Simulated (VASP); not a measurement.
# GaN (v_r1.b) in VASP: single point with PBEsol+D4

Aim: the single point of GaN (v_r1.b) with PBEsol+D4.

Everything below comes from runs of VASP 6.6.1. Logs are shortened: lines on timing, memory, paths and dates and some standing lists are left out, and cuts for length are marked.

### Step 1. The cell of the first run

The cell holds a slab with vacuum, 2 atoms: a = 3.151 Å, b = 3.151 Å, c = 21.320 Å, α = 90.00°, β = 90.00°, γ = 120.00°.

### Step 2. Single point, PBEsol+D4

INCAR reads:

```
PREC = Accurate ; ENCUT = 520
EDIFF = 1E-6 ; ISMEAR = 0
SIGMA = 0.04 ; LREAL = F
LASPH = T ; NELM = 120
ALGO = Normal ; ISIF = 2
LWAVE = F ; LCHARG = F
LDIPOL = T ; IDIPOL = 3
DIPOL = 0.5 0.5 0.642 ; GGA = PS
IVDW = 13 ; NBANDS = 16
GGA_COMPAT = F ; NELMDL = -8
```

KPOINTS reads:

```
Automatic mesh
0
Gamma
  12 12 1
```

POSCAR reads:

```
GaN
1.0
    3.1513997413      0.0000000000      0.0000000000
   -1.5756998707      2.7291922334      0.0000000000
    0.0000000000      0.0000000000     21.3200000000
Ga N
1 1
Direct
    0.0000000000      0.0000000000      0.6410642913
    0.3333333333      0.6666666667      0.6428477662
```

Potentials or basis: VASP PAW PBE potentials, release 64 (Ga_d, N).

Started as:

```
cat potpaw_PBE.64/Ga_d/POTCAR potpaw_PBE.64/N/POTCAR > POTCAR
mpirun -np 1 vasp_std > vasp.out
```

OUTCAR:

```text
PREC = Accurate
   ENCUT = 520
   EDIFF = 1E-6
   ISMEAR = 0
   LREAL = F
   LASPH = T
   NELM = 120
   ISIF = 2
   GGA = PS
   IVDW = 13
   NELMDL = -8

 ion  position               nearest neighbor table
   1  0.000  0.000  0.641-   2 1.82   2 1.82   2 1.82
   2  0.333  0.667  0.643-   1 1.82   1 1.82   1 1.82

  LATTYP: Found a hexagonal cell.
 ALAT       =     3.1513997413
 C/A-ratio  =     6.7652477471

  Lattice vectors:

 A1 = (   3.1513997413,   0.0000000000,   0.0000000000)
 A2 = (  -1.5756998707,   2.7291922334,   0.0000000000)
 A3 = (   0.0000000000,   0.0000000000,  21.3200000000)

Analysis of symmetry for initial positions (statically):
=====================================================================
 Subroutine PRICEL returns:
 Original cell was already a primitive cell.

 Routine SETGRP: Setting up the symmetry group for a
 hexagonal supercell.

 Subroutine GETGRP returns: Found  6 space group operations
 (whereof  6 operations were pure point group operations)
 out of a pool of 24 trial point group operations.

The static configuration has the point symmetry C_3v.

Analysis of symmetry for dynamics (positions and initial velocities):
=====================================================================
 Subroutine PRICEL returns:
 Original cell was already a primitive cell.

 Routine SETGRP: Setting up the symmetry group for a
 hexagonal supercell.

 Subroutine GETGRP returns: Found  6 space group operations
 (whereof  6 operations were pure point group operations)
 out of a pool of 24 trial point group operations.

The dynamic configuration has the point symmetry C_3v.

 Subroutine INISYM returns: Found  6 space group operations
 (whereof  6 operations are pure point group operations),
 and found     1 'primitive' translations

----------------------------------------------------------------------------------------

                                     Primitive cell

  volume of cell :     183.3685

  direct lattice vectors                    reciprocal lattice vectors
     3.151399741  0.000000000  0.000000000     0.317319313  0.183204391  0.000000000
    -1.575699871  2.729192233  0.000000000     0.000000000  0.366408781  0.000000000
     0.000000000  0.000000000 21.320000000     0.000000000  0.000000000  0.046904315

  length of vectors
     3.151399741  3.151399741 21.320000000     0.366408781  0.366408781  0.046904315

  position of ions in fractional coordinates (direct lattice)
     0.000000000  0.000000000  0.641064291
     0.333333333  0.666666667  0.642847766
[... 79 lines left out ...]
   POTIM  = 0.5000    time-step for ionic-motion
   TEBEG  =    0.0;   TEEND  =   0.0 temperature during run
   PSTRESS=    0.0 pullay stress
   NELECT =      18.0000    total number of electrons
   NUPDOWN=      -1.0000    fix difference up-down
   EMIN   =  10.00;   EMAX   =-10.00  energy-range for DOS
   EFERMI =   0.00;   METHOD = LEGACY
   ISMEAR =     0;   SIGMA  =   0.04  broadening in eV -4-tet -1-fermi 0-gaus
   EFERMI_NEDOS =   21; number of points for ismear=-14 and -15
   IALGO  =     38    algorithm
   IMIX   =      4    mixing-type and parameters
     AMIX     =   0.40;   BMIX     =  1.00
     AMIX_MAG =   1.60;   BMIX_MAG =  1.00
  volume/ion in A,a.u.               =      91.68       618.72
  Fermi-wavevector in a.u.,A,eV,Ry     =   0.755192  1.427106  7.759606  0.570315
  Thomas-Fermi vector in A             =   1.853031
   LORBIT       =      0    0 simple, 1 ext, 2 COOP (PROOUT), +10 PAW based schemes
   GGA     = PS    functional components
   LHFCALC =     F    Hartree Fock is set to
   AEXX    =    0.0000 exact exchange contribution
   IVDW    =    13    specifies the selected vdW correction
   LEPSILON=     F    determine dielectric tensor
   LRPA    =     F    only Hartree local field effects (RPA)
 non-spin polarized calculation
 Gauss-broadening in eV      SIGMA  =   0.04
  energy-cutoff  :      520.00
  volume of cell :      183.37
 maximum number of plane-waves:      4974
 NGX is ok and might be reduce to    24
   NGX = 11   NGY = 11   NGZ = 79

 dipolmoment           0.000000      0.000000     -0.000000 electrons x Angstroem

 number of electron      18.0000007 magnetization

 dipolmoment           0.000000      0.000000      0.011068 electrons x Angstroem

 Free energy of the ion-electron system (eV)
  ---------------------------------------------------
  ext. energy  EPLUGINS =         0.00000000
  ---------------------------------------------------
  free energy    TOTEN  =       -12.24336364 eV

  energy without entropy =      -12.24336364  energy(sigma->0) =      -12.24336364

 E-fermi :  -3.9112     XC(G=0):  -2.0996

 val. band max:       -4.1154433054   @ k =   0.3333   0.3333   0.0000
 cond. band min:      -1.6160019708   @ k =   0.0000   0.0000   0.0000
 fundamental gap:      2.4994413346
 Fermi energy:        -3.9111628473

 k-point     1 :       0.0000    0.0000    0.0000
  band No.  band energies     occupation
      1     -19.5955      2.00000
      2     -17.4027      2.00000
      3     -17.4027      2.00000
      4     -17.0684      2.00000
      5     -17.0684      2.00000
      6     -16.4238      2.00000
[... 338 lines left out ...]
      3     -17.1956      2.00000
      4     -17.1335      2.00000
      5     -17.0394      2.00000
      6     -14.8065      2.00000
[... 8 lines left out ...]
     15       7.4316      0.00000
     16       7.7391      0.00000

------------------------ aborting loop because EDIFF is reached ----------------------------------------

 vacuum level on the upper side and lower side of the slab       (xc-potential included)        -0.042        -0.272

  DFT-D4 for vdW energy calculation

  Edisp (eV):   -0.15473

  FORCE on cell =-STRESS in cart. coord.  units (eV):
  Direction    XX          YY          ZZ          XY          YZ          ZX
  --------------------------------------------------------------------------------------
  -------------------------------------------------------------------------------------
  Total       0.84547     0.84547    -0.02060    -0.00000     0.00000     0.00000
  in kB       7.38728     7.38728    -0.18002    -0.00000     0.00000     0.00000
  external pressure =        4.86 kB  Pullay stress =        0.00 kB

 VOLUME and BASIS-vectors are now :
 -----------------------------------------------------------------------------
  energy-cutoff  :      520.00
  volume of cell :      183.37
      direct lattice vectors                 reciprocal lattice vectors
     3.151399741  0.000000000  0.000000000     0.317319313  0.183204391  0.000000000
    -1.575699871  2.729192233  0.000000000     0.000000000  0.366408781  0.000000000
     0.000000000  0.000000000 21.320000000     0.000000000  0.000000000  0.046904315

 POSITION                                       TOTAL-FORCE (eV/Angst)
 -----------------------------------------------------------------------------------
      0.00000      0.00000     13.66749         0.000000      0.000000      0.139389
     -0.00000      1.81946     13.70551        -0.000000      0.000000     -0.139389
 -----------------------------------------------------------------------------------
    total drift:                                0.000005     -0.000002      0.000502

  FREE ENERGIE OF THE ION-ELECTRON SYSTEM (eV)
  ---------------------------------------------------
  free  energy   TOTEN  =       -12.3980912995 eV

  energy  without entropy=      -12.3980912995  energy(sigma->0) =      -12.39809130

 vacuum level on the upper side and lower side of the slab         1.227         0.991
```

OSZICAR:

```text
N       E                     dE             d eps       ncg     rms          rms(c)
DAV:   1     0.119785574394E+03    0.11979E+03   -0.78035E+03   616   0.944E+02
DAV:   2     0.398126860701E+01   -0.11580E+03   -0.10738E+03   776   0.226E+02
DAV:   3    -0.142709263060E+02   -0.18252E+02   -0.18054E+02   712   0.891E+01
[... 22 lines left out ...]
DAV:  26    -0.122433532918E+02   -0.26629E-04   -0.13222E-05   816   0.543E-02    0.133E-02
DAV:  27    -0.122433580835E+02   -0.47917E-05   -0.69944E-06   800   0.489E-02    0.536E-03
DAV:  28    -0.122433614579E+02   -0.33744E-05   -0.44771E-06   760   0.295E-02    0.260E-03
DAV:  29    -0.122433629922E+02   -0.15344E-05   -0.63097E-07   504   0.525E-03    0.340E-03
DAV:  30    -0.122433636357E+02   -0.64352E-06   -0.33275E-07   536   0.121E-02
   1 F= -.12398091E+02 E0= -.12398091E+02  d E =-.147595E-14
```

stdout:

```text
POSCAR found type information on POSCAR GaN
 POSCAR found :  2 types and       2 ions
 scaLAPACK will be used
 -----------------------------------------------------------------------------
|                                                                             |
|                                                                             |
|     You enforced a specific xc type in the INCAR file but a different       |
|     I HOPE YOU KNOW WHAT YOU ARE DOING!                                     |
|                                                                             |
 -----------------------------------------------------------------------------

 LDA part: xc-table for (Slater+PW92), standard interpolation
 POSCAR, INCAR and KPOINTS ok, starting setup
 FFT: planning ... GRIDC
 FFT: planning ... GRID_SOFT
 FFT: planning ... GRID
 WAVECAR not read
 entering main loop
```

Wall time 2.1 min (1 thread of Intel Xeon Platinum 8375C at 2.90GHz (Ice Lake), shared host); peak memory 0.3 GiB.

What came out:

```
Free energy                : -12.3981 eV
Largest force              : 0.139 eV/Å
Band gap on the k mesh     : 2.50 eV, indirect (least direct gap 2.67 eV)
Dispersion energy per atom : -0.077 eV
```

Forces on the atoms (eV/Å):
```
Ga   0.000  0.000  0.139
N    0.000  0.000 -0.139
```

Caveat: the PAW data sets were made with another functional, which shifts forces and pressure a little.
